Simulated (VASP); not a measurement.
The system is Mg3Zn5O8.

```
O Zn Mg
1.0
     8.49170    0.00000    0.00000
     0.00000    8.49170    0.00000
     0.00000    0.00000    8.49170
O Zn Mg
32 20 12
Direct
  0.24829 0.00276 0.00113
  0.25090 0.00316 0.50017
  0.25114 0.50460 0.99588
  0.24970 0.50130 0.50501
  0.74997 0.99711 0.99570
  0.74871 0.99988 0.50297
  0.74323 0.49891 0.00413
  0.74669 0.50345 0.49958
  0.00070 0.25390 0.99877
  0.00338 0.24757 0.49977
  0.99982 0.75208 0.99730
  0.00302 0.74908 0.50010
  0.50239 0.25125 0.99406
  0.50461 0.24948 0.50323
  0.50032 0.74814 0.00421
  0.50333 0.75125 0.50143
  0.00105 0.00082 0.24646
  0.99906 0.00238 0.75072
  0.99854 0.49910 0.24887
  0.99870 0.50042 0.75036
  0.49388 0.99949 0.24975
  0.50505 0.99657 0.75179
  0.49757 0.49754 0.25058
  0.50185 0.50128 0.74492
  0.24826 0.25275 0.24644
  0.25064 0.25251 0.75008
  0.25085 0.74985 0.25118
  0.24865 0.75200 0.75000
  0.75062 0.25332 0.25211
  0.74940 0.25436 0.74926
  0.75087 0.74986 0.24870
  0.75174 0.74997 0.75094
  0.00076 0.00050 0.99873
  0.99684 0.50125 0.50325
  0.49509 0.00365 0.99611
  0.49787 0.00037 0.49848
  0.49783 0.49785 0.99852
  0.49967 0.50081 0.49939
  0.25090 0.75128 0.49913
  0.75019 0.75042 0.00441
  0.75207 0.74827 0.49967
  0.24585 0.00082 0.25190
  0.25142 0.00255 0.74919
  0.25182 0.49845 0.75042
  0.75223 0.99791 0.25045
  0.74999 0.99916 0.74837
  0.74950 0.50172 0.24518
  0.74918 0.49843 0.74760
  0.00040 0.74929 0.24854
  0.49927 0.25220 0.24754
  0.50054 0.24891 0.74887
  0.49801 0.74965 0.24995
  0.99962 0.00096 0.49906
  0.00118 0.49880 0.00347
  0.24971 0.25276 0.99971
  0.25220 0.24919 0.50335
  0.25036 0.74608 0.99923
  0.75363 0.24721 0.00030
  0.75257 0.24765 0.50076
  0.25029 0.50184 0.25031
  0.99794 0.25249 0.25148
  0.00016 0.25342 0.74839
  0.99845 0.74930 0.74942
  0.50459 0.74996 0.74694
```

| Quantity | Value |
| --- | --- |
| Program | VASP 6.6.1 |
| Task | relaxation of volume and atoms at fixed shape |
| Functional | PBEsol |
| Potentials or basis | VASP PAW PBE potentials, release 64 (O, Zn, Mg) |
| Cutoff | 700 eV |
| k mesh | 1 × 1 × 1, shifted |
| Occupations | fermi-dirac, width 0.05 eV |
| Spin | no spin polarisation |

At the start: pressure 1.0 GPa; volume 9.57 Å³/atom.

How do energy, volume and symmetry change on relaxing?

Over 10 steps the energy falls by 7.6 meV/atom and the volume is 9.59 Å³/atom (+0.3 %); space group P1 (No. 1, to 0.1 Å) before and after.

Step by step:
```csv
step,energy change (eV),largest force (eV/Å),pressure (GPa),volume (Å³)
1,0.0000,0.9180,1.01,612.33
2,-0.3782,0.3118,-0.88,617.68
3,-0.3906,0.2568,-1.26,618.84
4,-0.4534,0.1408,0.43,612.70
5,-0.4539,0.1412,0.61,612.10
6,-0.4744,0.0822,0.09,613.78
7,-0.4755,0.0915,-0.05,614.24
8,-0.4803,0.0465,-0.04,614.23
9,-0.4818,0.0484,-0.05,614.23
10,-0.4833,0.0288,0.05,613.90
```

Final structure:
```yaml
crystal:
  lattice:
    - [8.49894, 0.00000, 0.00000]
    - [0.00000, 8.49894, 0.00000]
    - [0.00000, 0.00000, 8.49894]
  atoms:
    - { symbol: O, position: [0.24971, 0.00127, 0.00022] }
    - { symbol: O, position: [0.24818, 0.00302, 0.49924] }
    - { symbol: O, position: [0.24731, 0.50043, 0.00327] }
    - { symbol: O, position: [0.24979, 0.49777, 0.49742] }
    - { symbol: O, position: [0.75018, 0.00270, 0.00020] }
    - { symbol: O, position: [0.75261, 0.00317, 0.49947] }
    - { symbol: O, position: [0.75151, 0.49773, 0.00080] }
    - { symbol: O, position: [0.75006, 0.49777, 0.49879] }
    - { symbol: O, position: [0.99999, 0.25355, 0.99955] }
    - { symbol: O, position: [0.99983, 0.24695, 0.49996] }
    - { symbol: O, position: [0.00234, 0.74835, 0.99674] }
    - { symbol: O, position: [0.00074, 0.75278, 0.50275] }
    - { symbol: O, position: [0.49984, 0.25034, 0.99881] }
    - { symbol: O, position: [0.50038, 0.24980, 0.50028] }
    - { symbol: O, position: [0.49752, 0.75010, 0.99663] }
    - { symbol: O, position: [0.50041, 0.75106, 0.50192] }
    - { symbol: O, position: [0.00050, 0.00231, 0.25211] }
    - { symbol: O, position: [0.99986, 0.99973, 0.74698] }
    - { symbol: O, position: [0.00213, 0.49849, 0.24766] }
    - { symbol: O, position: [0.00026, 0.50111, 0.75221] }
    - { symbol: O, position: [0.49942, 0.00012, 0.24939] }
    - { symbol: O, position: [0.50071, 0.99776, 0.74928] }
    - { symbol: O, position: [0.49767, 0.50062, 0.24988] }
    - { symbol: O, position: [0.50036, 0.50290, 0.74930] }
    - { symbol: O, position: [0.24742, 0.25378, 0.24993] }
    - { symbol: O, position: [0.24755, 0.25063, 0.74985] }
    - { symbol: O, position: [0.24988, 0.74810, 0.24744] }
    - { symbol: O, position: [0.25084, 0.75068, 0.75274] }
    - { symbol: O, position: [0.75227, 0.25017, 0.24966] }
    - { symbol: O, position: [0.75286, 0.25064, 0.74995] }
    - { symbol: O, position: [0.74976, 0.75061, 0.24941] }
    - { symbol: O, position: [0.75013, 0.74999, 0.74985] }
    - { symbol: Zn, position: [0.99978, 0.00114, 0.99950] }
    - { symbol: Zn, position: [0.00020, 0.49941, 0.49965] }
    - { symbol: Zn, position: [0.49990, 0.99974, 0.99928] }
    - { symbol: Zn, position: [0.50049, 0.00013, 0.49943] }
    - { symbol: Zn, position: [0.49904, 0.50069, 0.99969] }
    - { symbol: Zn, position: [0.50009, 0.50067, 0.49979] }
    - { symbol: Zn, position: [0.25028, 0.75064, 0.50035] }
    - { symbol: Zn, position: [0.74995, 0.75036, 0.99978] }
    - { symbol: Zn, position: [0.75074, 0.75027, 0.49964] }
    - { symbol: Zn, position: [0.24956, 0.00126, 0.24995] }
    - { symbol: Zn, position: [0.25005, 0.00058, 0.74947] }
    - { symbol: Zn, position: [0.24983, 0.50100, 0.75073] }
    - { symbol: Zn, position: [0.75002, 0.00063, 0.24990] }
    - { symbol: Zn, position: [0.75071, 0.00037, 0.74938] }
    - { symbol: Zn, position: [0.74978, 0.49991, 0.24956] }
    - { symbol: Zn, position: [0.75031, 0.50010, 0.75004] }
    - { symbol: Zn, position: [0.00016, 0.75023, 0.24942] }
    - { symbol: Zn, position: [0.49936, 0.25046, 0.24948] }
    - { symbol: Zn, position: [0.50048, 0.25019, 0.74954] }
    - { symbol: Zn, position: [0.49968, 0.75050, 0.24952] }
    - { symbol: Mg, position: [0.00022, 0.99958, 0.49918] }
    - { symbol: Mg, position: [0.99914, 0.50122, 0.00020] }
    - { symbol: Mg, position: [0.25080, 0.25038, 0.99964] }
    - { symbol: Mg, position: [0.25121, 0.25042, 0.50031] }
    - { symbol: Mg, position: [0.25021, 0.75150, 0.00038] }
    - { symbol: Mg, position: [0.74875, 0.25009, 0.99976] }
    - { symbol: Mg, position: [0.74917, 0.25043, 0.49963] }
    - { symbol: Mg, position: [0.25030, 0.50132, 0.25063] }
    - { symbol: Mg, position: [0.99979, 0.25032, 0.24968] }
    - { symbol: Mg, position: [0.00016, 0.25045, 0.74972] }
    - { symbol: Mg, position: [0.99999, 0.75045, 0.74964] }
    - { symbol: Mg, position: [0.50086, 0.75039, 0.74918] }
```

Caveat: the PAW data sets were made with another functional, which shifts forces and pressure a little.

Timing: the PBEsol cell relaxation behind this (64 atoms in its input) took 97 min (wall time) on one MPI rank of Intel Xeon Platinum 8488C (Sapphire Rapids). The command was `mpirun -np 1 vasp_std > vasp.out`. The host was shared, so the time is rough.
